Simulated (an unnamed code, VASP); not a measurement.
AlN in VASP and in the unnamed code

```xyz
20
Lattice="3.1137 0.0000 0.0000 0.0000 4.9834 0.0000 0.0000 0.0000 26.6850" Properties=species:S:1:pos:R:3 pbc="T T T"
Al    0.0000    4.9759    7.5000
Al    1.5568    2.4842    8.3988
Al    1.5568    4.9759   10.1965
Al    0.0000    2.4842   11.0954
Al    0.0000    4.9759   12.8931
Al    1.5568    2.4842   13.7919
Al    1.5568    4.9759   15.5896
Al    0.0000    2.4842   16.4885
Al    0.0000    4.9759   18.2861
Al    1.5568    2.4842   19.1850
N     0.0000    3.0723    7.5000
N     1.5568    0.5806    8.3988
N     1.5568    3.0723   10.1965
N     0.0000    0.5806   11.0954
N     0.0000    3.0723   12.8931
N     1.5568    0.5806   13.7919
N     1.5568    3.0723   15.5896
N     0.0000    0.5806   16.4885
N     0.0000    3.0723   18.2861
N     1.5568    0.5806   19.1850
```

Alike in both runs: task relaxation of the atoms; functional PBEsol; k mesh 9 × 6 × 1; occupations gaussian, width 0.05 eV; no spin polarisation.

```csv
,VASP,unnamed code
version,VASP 6.6.1,unnamed code
potentials or method,"VASP PAW PBE potentials, release 64 (Al, N)","scalar-relativistic, plane waves, PAW"
plane-wave cutoff (eV),520,420
valence electrons in the cell,80,80
```

|  | VASP | unnamed code | unnamed code less VASP |
| --- | --- | --- | --- |
| gap on the k mesh at the Fermi level, each at its own relaxed structure (eV) | 2.74 | 2.75 | +0.011 |

VASP's potentials were made for PBE, not for PBEsol.

How long it took:

|  | VASP | unnamed code |
| --- | --- | --- |
| wall time | not given | 223 s |
| run on | 4 cores (one MPI rank each) | 2 threads |
| processor | AMD EPYC 9R45 (Zen 5) | Arm Neoverse V1 |
| launch command | `mpirun -np 4 vasp_std > vasp.out` | `dft run input.yaml --threads 2 --pin off --max-ram 5120MiB --backend cpu --events-out ev --progress --plain --runs-dir out` |

Each time is that of a single run on a host shared with other jobs, which can slow it. The unnamed code's time covers its whole relaxation, of 6 steps. The unnamed code was a development build. These times show the scale of the cost.
